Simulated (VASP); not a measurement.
# Al in VASP: further runs, part 2 of 2

VASP 6.6.1. The steps go on from the part before.

**3. Single point, r2SCAN**

This run uses another cell than the first one, of 16.57 Å³/atom.

POSCAR

```
Al
1.0
   -0.0204552100      1.9706540500      2.0438328400
    2.0026569100      0.0099662700      2.0134113600
    2.0592944800      1.9968701300     -0.0466712900
Al
1
Direct
    0.0000000000      0.0000000000      0.0000000000
```

INCAR.step1

```
SYSTEM = Al
PREC = Accurate
ENCUT = 520
ISMEAR = -1
SIGMA = 0.05
LREAL = .FALSE.
LASPH = .TRUE.
NELM = 100
NBANDS = 8
GGA = PE
ALGO = Normal
EDIFF = 1E-4
LWAVE = .TRUE.
LCHARG = .FALSE.
```

INCAR.step2

```
SYSTEM = Al
PREC = Accurate
ENCUT = 520
EDIFF = 1E-6
ISMEAR = -1
SIGMA = 0.05
LREAL = .FALSE.
LASPH = .TRUE.
NELM = 100
ALGO = Normal
ISIF = 2
LWAVE = .FALSE.
LCHARG = .TRUE.
METAGGA = R2SCAN
LMIXTAU = .TRUE.
LELF = .TRUE.
LVHAR = .TRUE.
NBANDS = 8
ISTART = 1
```

KPOINTS

```
Automatic mesh
0
G
  15 16 15
  0 0 0
```

Potentials or basis: VASP PAW PBE potentials, release 64 (Al).

Command:

```sh
$ cat potpaw_PBE.64/Al/POTCAR > POTCAR
$ cp INCAR.step1 INCAR
$ mpirun -np 1 vasp_std > vasp.out
$ cp INCAR.step2 INCAR
$ mpirun -np 1 vasp_std > vasp.out
```

OUTCAR:

```text
SYSTEM = Al
   PREC = Accurate
   ENCUT = 520
   EDIFF = 1E-6
   ISMEAR = -1
   LREAL = .FALSE.
   LASPH = .TRUE.
   NELM = 100
   ISIF = 2
   METAGGA = R2SCAN
   ISTART = 1

 ion  position               nearest neighbor table
   1  0.000  0.000  0.000-

  LATTYP: Found a triclinic cell.
 ALAT       =     4.8932994550
 B/A-ratio  =     0.9921520640
 C/A-ratio  =     1.5454074236
 COS(alpha) =     0.0035236391
 COS(beta)  =     0.5577824530
 COS(gamma) =     0.8268074114

  Lattice vectors:

 A1 = (  -4.0257690300,   1.9507215100,  -1.9829898800)
 A2 = (  -1.9664745500,   3.9475916400,  -2.0296611700)
 A3 = (  -6.1212458700,  -4.0037065300,  -1.9200687800)

Analysis of symmetry for initial positions (statically):
=====================================================================
 Subroutine PRICEL returns:
 Original cell was already a primitive cell.

 Routine SETGRP: Setting up the symmetry group for a
 triclinic supercell.

 Subroutine GETGRP returns: Found  2 space group operations
 (whereof  2 operations were pure point group operations)
 out of a pool of  2 trial point group operations.

The static configuration has the point symmetry S_2 .

Analysis of symmetry for dynamics (positions and initial velocities):
=====================================================================
 Subroutine PRICEL returns:
 Original cell was already a primitive cell.

 Routine SETGRP: Setting up the symmetry group for a
 triclinic supercell.

 Subroutine GETGRP returns: Found  2 space group operations
 (whereof  2 operations were pure point group operations)
 out of a pool of  2 trial point group operations.

The dynamic configuration has the point symmetry S_2 .

 Subroutine INISYM returns: Found  2 space group operations
 (whereof  2 operations are pure point group operations),
 and found     1 'primitive' translations

----------------------------------------------------------------------------------------
[... 113 lines left out ...]
  Fermi-wavevector in a.u.,A,eV,Ry     =   0.926161  1.750191 11.670728  0.857774
  Thomas-Fermi vector in A             =   2.052094
   LORBIT       =      0    0 simple, 1 ext, 2 COOP (PROOUT), +10 PAW based schemes
   METAGGA = R2SCAN    functional components
   LHFCALC =     F    Hartree Fock is set to
   AEXX    =    0.0000 exact exchange contribution
   IVDW    =     0    specifies the selected vdW correction
   LEPSILON=     F    determine dielectric tensor
   LRPA    =     F    only Hartree local field effects (RPA)
 non-spin polarized calculation
  energy-cutoff  :      520.00
  volume of cell :       16.57
 maximum number of plane-waves:       462
 NGX is ok and might be reduce to    24

 number of electron       3.0000000 magnetization

 Free energy of the ion-electron system (eV)
  ---------------------------------------------------
  ext. energy  EPLUGINS =         0.00000000
  ---------------------------------------------------
  free energy    TOTEN  =        -6.72493992 eV

  energy without entropy =       -6.72189165  energy(sigma->0) =       -6.72341579

 E-fermi :   7.9588     XC(G=0): -10.8915

 val. band max:        7.9566098613   @ k =   0.0000  -0.3750   0.3333
 cond. band min:       7.9614100652   @ k =  -0.4000   0.5000   0.2000
 fundamental gap:      0.0048002038
 Fermi energy:         7.9587551232

 k-point     1 :       0.0000    0.0000    0.0000
  band No.  band energies     occupation
      1      -3.8374      2.00000
      2      20.4653      0.00000
      3      21.5368      0.00000
      4      21.8467      0.00000
      5      22.2332      0.00000
      6      23.1401      0.00000
      7      23.8584      0.00000
      8      25.5864      0.00000
[... 243 lines left out ...]
 k-point    24 :       0.0000    0.1250   -0.0000
  band No.  band energies     occupation
      1      -3.3728      2.00000
      2      17.3806      0.00000
      3      19.5035      0.00000
      4      20.5182      0.00000
      5      23.3608      0.00000
      6      24.2252      0.00000
      7      25.0476      0.00000
      8      25.8714      0.00000

 [... further k-points ...]

------------------------ aborting loop because EDIFF is reached ----------------------------------------

  FORCE on cell =-STRESS in cart. coord.  units (eV):
  Direction    XX          YY          ZZ          XY          YZ          ZX
  --------------------------------------------------------------------------------------
  -------------------------------------------------------------------------------------
  Total       -0.3915028     -0.2693801     -0.4082268     -0.1251299      0.0102611      0.1118029
  in kB      -37.8581356    -26.0489342    -39.4753446    -12.1000023      0.9922422     10.8112890
  external PRESSURE =     -34.4608048 kB  Pullay stress =       0.0000000 kB

 VOLUME and BASIS-vectors are now :
 -----------------------------------------------------------------------------
  energy-cutoff  :      520.00
  volume of cell :       16.57
      direct lattice vectors                 reciprocal lattice vectors
    -0.020455210  1.970654050  2.043832840    -0.242686930  0.255885821  0.240124020
     2.002656910  0.009966270  2.013411360     0.251876327 -0.253968071  0.247395668
     2.059294480  1.996870130 -0.046671290     0.238243693  0.249524832 -0.238206270

 POSITION                                       TOTAL-FORCE (eV/Angst)
 -----------------------------------------------------------------------------------
      0.00000      0.00000      0.00000         0.000000      0.000000      0.000000
 -----------------------------------------------------------------------------------
    total drift:                               -0.000000      0.000000      0.000000

  FREE ENERGIE OF THE ION-ELECTRON SYSTEM (eV)
  ---------------------------------------------------
  free  energy   TOTEN  =        -6.7249399200 eV

  energy  without entropy=       -6.7218916541  energy(sigma->0) =       -6.72341579
```

OUTCAR.step1:

```text
SYSTEM = Al
   PREC = Accurate
   ENCUT = 520
   ISMEAR = -1
   LREAL = .FALSE.
   LASPH = .TRUE.
[... 486 lines left out ...]
 -----------------------------------------------------------------------------------
      0.00000      0.00000      0.00000        -0.000000      0.000000     -0.000000
 -----------------------------------------------------------------------------------
    total drift:                               -0.000000      0.000000      0.000000

  FREE ENERGIE OF THE ION-ELECTRON SYSTEM (eV)
  ---------------------------------------------------
  free  energy   TOTEN  =        -3.7420946794 eV

  energy  without entropy=       -3.7388179421  energy(sigma->0) =       -3.74045631
```

OSZICAR.step1:

```text
N       E                     dE             d eps       ncg     rms          rms(c)
DAV:   1    -0.235523934410E+01   -0.23552E+01   -0.85463E+02 28944   0.204E+02
DAV:   2    -0.375725889127E+01   -0.14020E+01   -0.13545E+01 39944   0.187E+01
DAV:   3    -0.376449073904E+01   -0.72318E-02   -0.72274E-02 37160   0.149E+00
DAV:   4    -0.376451056397E+01   -0.19825E-04   -0.19824E-04 45024   0.678E-02
DAV:   5    -0.376451061070E+01   -0.46726E-07   -0.47436E-07 37504   0.183E-03    0.130E+00
DAV:   6    -0.375154239810E+01    0.12968E-01   -0.16679E-03 37992   0.194E-01    0.755E-01
DAV:   7    -0.374210048364E+01    0.94419E-02   -0.49940E-03 37432   0.315E-01    0.145E-01
DAV:   8    -0.374209467937E+01    0.58043E-05   -0.14225E-05 37912   0.266E-02
   1 F= -.37420947E+01 E0= -.37404563E+01  d E =-.327674E-02
```

Wall time 6 min (1 thread of Intel Xeon Platinum 8488C (Sapphire Rapids), shared host); peak memory 0.31 GiB.

Results:

- Free energy: -6.7249 eV
- Pressure: -3.4 GPa
- Band gap on the k mesh: zero (an odd number of electrons rules out a gap without spin polarisation)

Caveat: the cell stands under tension; the PAW data sets were made with another functional, which shifts forces and pressure a little.

The gap in the log of VASP goes by the Fermi energy; the results here count the filled bands.